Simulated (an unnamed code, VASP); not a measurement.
## One calculation of Si, two programs

```
Si
1.0
     1.80200   -5.31422    0.01192
     1.95031    5.36717    0.17871
     0.63072    0.19703   12.68082
Si
12
Direct
  0.77434 0.26085 0.94475
  0.22547 0.73901 0.05525
  0.74242 0.22518 0.55596
  0.25745 0.77464 0.44406
  0.39539 0.53569 0.15881
  0.60466 0.46439 0.84118
  0.44842 0.60055 0.34125
  0.55168 0.39951 0.65876
  0.98440 0.04567 0.90884
  0.01565 0.95444 0.09113
  0.95844 0.01106 0.59010
  0.04168 0.98900 0.40990
```

Change from the starting cell: cell sheared at random, sigma 0.03, atoms nudged by 0.01 Å; relaxed back.

Alike in both runs: functional LDA; k mesh 8 × 8 × 2; occupations gaussian, width 0.03 eV; no spin polarisation.

The unnamed code relaxed the structure, and its values are those at the end. VASP's run is a single point on that final structure, the one shown.

```csv
,VASP,unnamed code
version,VASP 6.6.1,unnamed code
potentials or method,"VASP PAW LDA potentials, release 64 (Si)","scalar-relativistic, plane waves, PAW"
plane-wave cutoff (eV),520,420
valence electrons in the cell,48,48
```

```tsv
	VASP	unnamed code	unnamed code less VASP
gap on the k mesh at the Fermi level (eV)	0.22	0.22	+0.003
least direct gap on the mesh (eV)	0.63	0.63	+0.001
pressure (GPa)	-0.2	-0.2	-0.05
rms of the force components (eV/Å)	0.003	0.002	-0.0013
```

LDA's correlation is that of Perdew and Zunger in VASP and of Perdew and Wang (1992) in the unnamed code. The unnamed code's warnings: stress scf threshold loose.

Cost of the runs:

|  | unnamed code | VASP |
| --- | --- | --- |
| wall time | 215 s | not given |
| run on | 2 threads | 1 core |
| processor | Intel Xeon at 2.5 GHz (Skylake/Cascade Lake) | Intel Xeon Platinum 8259CL (Skylake/Cascade Lake) |
| launch command | `dft run input.yaml --threads 2 --pin off --max-ram 5120MiB --backend cpu --events-out ev --progress --plain --runs-dir out` | `mpirun -np 1 vasp_std > vasp.out` |

Each run was timed once on a host shared with other jobs, which can slow it. The unnamed code's time covers its whole relaxation, of 5 steps. The unnamed code was a development build. These times show the scale of the cost.
